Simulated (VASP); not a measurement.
# Pt9Au7 (P1) in VASP: single point with PBE

Aim: the single point of Pt9Au7 with PBE.

All numbers are computed with VASP 6.6.1; they aren't measurements. Logs are shortened: lines on timing, memory, paths and dates and some standing lists are left out, and cuts for length are marked.

### Step 1. The cell of the first run

The typed cell holds 16 atoms: a = 7.025 Å, b = 7.000 Å, c = 7.001 Å, α = 109.85°, β = 109.35°, γ = 109.11°.

### Step 2. Single point, PBE

The input, INCAR:

```
PREC = Accurate
ENCUT = 520
EDIFF = 1E-7
ISMEAR = 0
SIGMA = 0.1
LREAL = Auto
LASPH = True
NELM = 60
ALGO = Fast
ISIF = 2
LWAVE = False
LCHARG = False
GGA = PE
ISYM = 0
NBANDS = 98
```

The input, KPOINTS:

```
regular mesh
0
Gamma
  4 4 4
```

The input, POSCAR:

```
Pt9Au7
1.0
   -4.0249244343      4.0769374548     -4.0649913931
    4.0227745812      4.0562196759      4.0460969744
    4.0232290114     -4.0582545972     -4.0444460159
Pt Au
9 7
Direct
    0.5070663401      0.0112316624      0.5045016379
    0.7423551514      0.4978847362      0.7486917491
    0.2571009649      0.2536474092      0.5004444717
    0.5057935058      0.7521390109      0.7547718591
    0.7473139309     -0.0005314276      0.2456298862
    0.4984727382      0.2484269242      0.2508971617
    0.9948504160      0.0015434230      0.0069332354
    0.7430911707      0.2441269045      0.9968477973
    0.5050699028      0.5002289870      0.9961464264
    0.2523014880      0.0021536942      0.7530263136
    1.0008392107      0.2501740346      0.7507975910
    0.9974801239      0.4946646262      0.4978574955
    0.7476627302      0.7502426473      0.5001773017
    0.2531410059      0.5014409283      0.2514121411
    0.0005647813      0.7512027706      0.2502062225
    0.2509660287      0.7522189897      0.0015628915
```

Potentials or basis: VASP PAW PBE potentials, release 64 (Pt, Au).

Run with:

```console
> cat potpaw_PBE.64/Pt/POTCAR potpaw_PBE.64/Au/POTCAR > POTCAR
> mpirun -np 1 vasp_std > vasp.out
```

OUTCAR:

```text
PREC = Accurate
   ENCUT = 520
   EDIFF = 1E-7
   ISMEAR = 0
   LREAL = Auto
   LASPH = True
   NELM = 60
   ISIF = 2
   GGA = PE
   ISYM = 0

 ion  position               nearest neighbor table
   1  0.507  0.011  0.505-   2 2.78   6 2.81   8 2.81   3 2.81  11 2.84   5 2.86  13 2.87  16 2.87
                            10 2.88  14 2.92  15 2.92   4 2.92
   2  0.742  0.498  0.749-   9 2.77   1 2.78   3 2.79   4 2.80   6 2.84  15 2.86  13 2.87   8 2.88
                             7 2.88  11 2.89  12 2.90  16 2.93
   3  0.257  0.254  0.500-   2 2.79   6 2.81   1 2.81   7 2.82   9 2.83  14 2.85   4 2.85  12 2.86
                            15 2.87  10 2.89  11 2.90   5 2.93
   4  0.506  0.752  0.755-   5 2.80   2 2.80   8 2.81   7 2.82   9 2.83  13 2.84   3 2.85  16 2.87
                            14 2.87  10 2.88   1 2.92  12 2.93
   5  0.747  0.999  0.246-   7 2.78   4 2.80   8 2.83  12 2.83   6 2.84   9 2.85   1 2.86  16 2.86
                            15 2.87  11 2.89  13 2.89   3 2.93
   6  0.498  0.248  0.251-   3 2.81   1 2.81  16 2.84   2 2.84  10 2.84   5 2.84  14 2.85   8 2.85
                            13 2.87  12 2.87   7 2.90   9 2.90
   7  0.995  0.002  0.007-   5 2.78   4 2.82   3 2.82   8 2.83  15 2.83  14 2.86   2 2.88  16 2.89
                            11 2.89  13 2.89   6 2.90  10 2.93
   8  0.743  0.244  0.997-   1 2.81   4 2.81   9 2.82  10 2.83   7 2.83   5 2.83   6 2.85  12 2.86
                             2 2.88  11 2.88  15 2.90  14 2.94
   9  0.505  0.500  0.996-   2 2.77   8 2.82   4 2.83   3 2.83  10 2.85  15 2.85   5 2.85  13 2.88
                            16 2.89  14 2.90  11 2.90   6 2.90
  10  0.252  0.002  0.753-   8 2.83   6 2.84   9 2.85  11 2.85  16 2.86  15 2.87   4 2.88   1 2.88
                             3 2.89  12 2.90  13 2.90   7 2.93
  11  0.001  0.250  0.751-   1 2.84  12 2.85  10 2.85  14 2.86  13 2.86  16 2.87   8 2.88   5 2.89
                             2 2.89   7 2.89   3 2.90   9 2.90
  12  0.997  0.495  0.498-   5 2.83  11 2.85   3 2.86   8 2.86   6 2.87  14 2.87  16 2.88  13 2.89
                            15 2.89   2 2.90  10 2.90   4 2.93
  13  0.748  0.750  0.500-   4 2.84  14 2.85  11 2.86   1 2.87   6 2.87   2 2.87  15 2.88   9 2.88
                             5 2.89  12 2.89   7 2.89  10 2.90
  14  0.253  0.501  0.251-  13 2.85   3 2.85   6 2.85  11 2.86   7 2.86  16 2.87  15 2.87  12 2.87
                             4 2.87   9 2.90   1 2.92   8 2.94
  15  0.001  0.751  0.250-   7 2.83   9 2.85  16 2.86   2 2.86   5 2.87  14 2.87  10 2.87   3 2.87
                            13 2.88  12 2.89   8 2.90   1 2.92
  16  0.251  0.752  0.002-   6 2.84  15 2.86  10 2.86   5 2.86  14 2.87   4 2.87  11 2.87   1 2.87
                            12 2.88   7 2.89   9 2.89   2 2.93

IMPORTANT INFORMATION: All symmetrisations will be switched off!
NOSYMM: (Re-)initialisation of all symmetry stuff for point group C_1.

----------------------------------------------------------------------------------------

                                     Primitive cell

  volume of cell :     265.3370

  direct lattice vectors                    reciprocal lattice vectors
    -4.024924434  4.076937455 -4.064991393     0.000056269  0.122667682 -0.123030521
     4.022774581  4.056219676  4.046096974     0.124316356  0.122986942  0.000257352
     4.023229011 -4.058254597 -4.044446016     0.124310548 -0.000253675 -0.123339690

  length of vectors
     7.024641680  7.000466707  7.000953194     0.173735064  0.174872555  0.175116692

  position of ions in fractional coordinates (direct lattice)
     0.507066340  0.011231662  0.504501638
     0.742355151  0.497884736  0.748691749
     0.257100965  0.253647409  0.500444472
     0.505793506  0.752139011  0.754771859
     0.747313931  0.999468572  0.245629886
     0.498472738  0.248426924  0.250897162
[... 8 lines left out ...]
     0.000564781  0.751202771  0.250206222
     0.250966029  0.752218990  0.001562892

  ion indices of the primitive-cell ions
   primitive index   ion index
                 1           1
                 2           2
                 3           3
                 4           4
                 5           5
                 6           6
[... 8 lines left out ...]
                15          15
                16          16

----------------------------------------------------------------------------------------

 KPOINTS: regular mesh

Automatic generation of k-mesh.
 Grid dimensions read from file:
 generate k-points for:    4    4    4

 Generating k-lattice:

  Cartesian coordinates                     Fractional coordinates (reciprocal lattice)
     0.000014067  0.030666920 -0.030757630     0.250000000  0.000000000 -0.000000000
     0.031079089  0.030746736  0.000064338    -0.000000000  0.250000000  0.000000000
     0.031077637 -0.000063419 -0.030834923     0.000000000 -0.000000000  0.250000000

  Length of vectors
     0.043433766  0.043718139  0.043779173

  Shift w.r.t. Gamma in fractional coordinates (k-lattice)
     0.000000000  0.000000000  0.000000000

 Subroutine IBZKPT returns following result:
 ===========================================

 Found     36 irreducible k-points:

 Following reciprocal coordinates:
            Coordinates               Weight
  0.000000  0.000000  0.000000      1.000000
  0.250000 -0.000000  0.000000      2.000000
  0.500000 -0.000000  0.000000      1.000000
 -0.000000  0.250000 -0.000000      2.000000
  0.250000  0.250000  0.000000      2.000000
  0.500000  0.250000  0.000000      2.000000
[... 16 lines left out ...]
  0.000000 -0.250000  0.250000      2.000000
  0.250000 -0.250000  0.250000      2.000000
 [... further k-points ...]
   k-points           NKPTS =     36   k-points in BZ     NKDIM =     36   number of bands    NBANDS=     98
   number of dos      NEDOS =    301   number of ions     NIONS =     16
   total plane-waves  NPLWV = 157464
   dimension x,y,z NGX =    54 NGY =   54 NGZ =   54
   dimension x,y,z NGXF=   108 NGYF=  108 NGZF=  108
   ions per type =               9   7
   NGX,Y,Z   is equivalent  to a cutoff of  12.78, 12.82, 12.82 a.u.
   NGXF,Y,Z  is equivalent  to a cutoff of  25.56, 25.65, 25.65 a.u.
 SYSTEM =  unknown system
   PREC   = accura    normal or accurate (medium, high low for compatibility)
   ISTART =      0    job   : 0-new  1-cont  2-samecut
   ICHARG =      2    charge: 1-file 2-atom 10-const
   ISPIN  =      1    spin polarized calculation?
   LNONCOLLINEAR =      F non collinear calculations
   LSORBIT =      F    spin-orbit coupling
   LASPH  =      T    aspherical Exc in radial PAW
   ENCUT  =  520.0 eV  38.22 Ry    6.18 a.u.  13.06 13.02 13.02*2*pi/ulx,y,z
   NELM   =     60;   NELMIN=  2; NELMDL= -5     # of ELM steps
   EDIFF  = 0.1E-06   stopping-criterion for ELM
   LREAL  =      T    real-space projection
   EDIFFG = 0.1E-05   stopping-criterion for IOM
   NSW    =      0    number of steps for IOM
   IBRION =     -1    ionic relax: 0-MD 1-quasi-New 2-CG
   NFREE  =      0    steps in history (QN), initial steepest desc. (CG)
   ISIF   =      2    stress and relaxation
   ISYM   =      0    0-nonsym 1-usesym 2-fastsym
   POTIM  = 0.5000    time-step for ionic-motion
   TEBEG  =    0.0;   TEEND  =   0.0 temperature during run
   PSTRESS=    0.0 pullay stress
   NELECT =     167.0000    total number of electrons
   NUPDOWN=      -1.0000    fix difference up-down
   EMIN   =  10.00;   EMAX   =-10.00  energy-range for DOS
   EFERMI =   0.00;   METHOD = LEGACY
   ISMEAR =     0;   SIGMA  =   0.10  broadening in eV -4-tet -1-fermi 0-gaus
   EFERMI_NEDOS =   21; number of points for ismear=-14 and -15
   IALGO  =     68    algorithm
   IMIX   =      4    mixing-type and parameters
     AMIX     =   0.40;   BMIX     =  1.00
     AMIX_MAG =   1.60;   BMIX_MAG =  1.00
  volume/ion in A,a.u.               =      16.58       111.91
  Fermi-wavevector in a.u.,A,eV,Ry     =   1.402968  2.651225 26.780606  1.968319
  Thomas-Fermi vector in A             =   2.525677
   LORBIT       =      0    0 simple, 1 ext, 2 COOP (PROOUT), +10 PAW based schemes
   GGA     = PE    functional components
   LHFCALC =     F    Hartree Fock is set to
   AEXX    =    0.0000 exact exchange contribution
   IVDW    =     0    specifies the selected vdW correction
   LEPSILON=     F    determine dielectric tensor
   LRPA    =     F    only Hartree local field effects (RPA)
 non-spin polarized calculation
 RMM-DIIS sequential band-by-band and
 Gauss-broadening in eV      SIGMA  =   0.10
  energy-cutoff  :      520.00
  volume of cell :      265.34
 maximum number of plane-waves:      7170
 NGX is ok and might be reduce to    54

 number of electron     166.9999997 magnetization

 Free energy of the ion-electron system (eV)
  ---------------------------------------------------
  ext. energy  EPLUGINS =         0.00000000
  ---------------------------------------------------
  free energy    TOTEN  =       -76.56716048 eV

  energy without entropy =      -76.47464884  energy(sigma->0) =      -76.52090466

 E-fermi :   9.3989     XC(G=0): -12.8979

 val. band max:        9.3961629719   @ k =   0.5000   0.2500   0.0000
 cond. band min:       9.4014178979   @ k =   0.0000   0.0000   0.0000
 fundamental gap:      0.0052549260
 Fermi energy:         9.3988835349

 k-point     1 :       0.0000    0.0000    0.0000
  band No.  band energies     occupation
      1       0.0921      2.00000
      2       2.9656      2.00000
      3       3.0399      2.00000
      4       3.0455      2.00000
      5       3.3084      2.00000
      6       3.3273      2.00000
[... 87 lines left out ...]
     94      11.1993      0.00000
     95      11.2183      0.00000

 k-point     2 :       0.2500   -0.0000    0.0000
  band No.  band energies     occupation
      1       0.4610      2.00000
      2       2.8529      2.00000
      3       3.1546      2.00000
      4       3.2202      2.00000
      5       3.2450      2.00000
      6       3.2785      2.00000
[... 2145 lines left out ...]
     94      11.7027      0.00000
     95      12.4389      0.00000

 k-point    24 :       0.2500   -0.2500    0.2500
  band No.  band energies     occupation
      1       0.8292      2.00000
      2       3.0220      2.00000
      3       3.0511      2.00000
      4       3.0798      2.00000
      5       3.1272      2.00000
      6       3.1520      2.00000
[... 87 lines left out ...]
     94      12.9762      0.00000
     95      13.6411      0.00000

 [... further k-points ...]

 [bands above 95 left out]

------------------------ aborting loop because EDIFF is reached ----------------------------------------

  FORCE on cell =-STRESS in cart. coord.  units (eV):
  Direction    XX          YY          ZZ          XY          YZ          ZX
  --------------------------------------------------------------------------------------
  -------------------------------------------------------------------------------------
  Total       -0.5931455     -0.6119918     -0.5852315      0.0020004      0.0436424      0.0009285
  in kB       -3.5815750     -3.6953742     -3.5337886      0.0120789      0.2635248      0.0056064
  external PRESSURE =      -3.6035793 kB  Pullay stress =       0.0000000 kB

 VOLUME and BASIS-vectors are now :
 -----------------------------------------------------------------------------
  energy-cutoff  :      520.00
  volume of cell :      265.34
      direct lattice vectors                 reciprocal lattice vectors
    -4.024924434  4.076937455 -4.064991393     0.000056269  0.122667682 -0.123030521
     4.022774581  4.056219676  4.046096974     0.124316356  0.122986942  0.000257352
     4.023229011 -4.058254597 -4.044446016     0.124310548 -0.000253675 -0.123339690

 POSITION                                       TOTAL-FORCE (eV/Angst)
 -----------------------------------------------------------------------------------
      0.03400      0.06544     -4.05621        -0.003205     -0.011177     -0.007740
      2.02711      2.00768     -4.03122         0.009717      0.005872     -0.002780
      1.99896      0.04610     -2.04285         0.000294     -0.006317      0.002800
      4.02653      2.04987     -2.06545         0.002150      0.008304      0.007225
      2.00098      6.10399      0.01269        -0.007589      0.000625      0.000798
      0.00247      2.02171     -2.03587         0.000582      0.012643      0.001425
[... 8 lines left out ...]
      4.02628      2.03395      2.02520        -0.000135      0.003737      0.012747
      2.02218      4.06800      2.01706         0.007318      0.003888     -0.007132
 -----------------------------------------------------------------------------------
    total drift:                                0.002311      0.002598      0.000563

  FREE ENERGIE OF THE ION-ELECTRON SYSTEM (eV)
  ---------------------------------------------------
  free  energy   TOTEN  =       -76.5671604818 eV

  energy  without entropy=      -76.4746488361  energy(sigma->0) =      -76.52090466
```

It took 24 min on 1 thread of Intel Xeon 6975P-C (Granite Rapids), shared host; peak memory 0.76 GiB.

Results:

```
Free energy            : -76.5672 eV
Pressure               : -0.4 GPa
Largest force          : 0.014 eV/Å
Band gap on the k mesh : zero (an odd number of electrons rules out a gap without spin polarisation)
```

Forces on the atoms (eV/Å):
```
Pt  -0.003 -0.011 -0.008
Pt   0.010  0.006 -0.003
Pt   0.000 -0.006  0.003
Pt   0.002  0.008  0.007
Pt  -0.008  0.001  0.001
Pt   0.001  0.013  0.001
Pt   0.003 -0.004  0.000
Pt  -0.002 -0.009  0.000
Pt  -0.011 -0.001 -0.005
Au   0.003  0.006 -0.011
Au   0.001 -0.001  0.011
Au  -0.010 -0.008  0.004
Au   0.009 -0.005  0.001
Au  -0.003  0.004 -0.007
Au   0.000  0.004  0.013
Au   0.007  0.004 -0.007
```

Levels at points of the mesh, in eV from the Fermi level:
| k point | band 82 | band 83 | band 84 | band 85 | band 86 | band 87 |
| --- | --- | --- | --- | --- | --- | --- |
| (0.00, 0.00, 0.00) | 1.10 | 1.16 | 1.17 | 1.19 | 1.21 | 1.25 |
| (0.50, 0.00, 0.00) | -0.24 | -0.19 | -0.17 | -0.13 | -0.03 | 1.16 |
| (0.00, 0.50, 0.00) | -0.24 | -0.19 | -0.16 | -0.14 | -0.07 | 1.21 |
| (0.50, 0.50, 0.00) | -0.28 | -0.21 | -0.18 | -0.15 | -0.09 | 1.52 |
| (0.00, 0.00, 0.50) | -0.26 | -0.22 | -0.19 | -0.16 | -0.11 | 1.52 |
| (0.50, 0.00, 0.50) | -0.21 | -0.18 | -0.18 | -0.15 | -0.02 | 1.24 |
| (0.00, 0.50, 0.50) | -0.24 | -0.12 | -0.12 | -0.11 | 0.04 | 1.13 |
| (0.50, 0.50, 0.50) | -0.19 | -0.17 | -0.16 | -0.01 | 0.07 | 0.11 |

Caveat: spin-orbit coupling is left out, which moves the levels of the heavy elements.
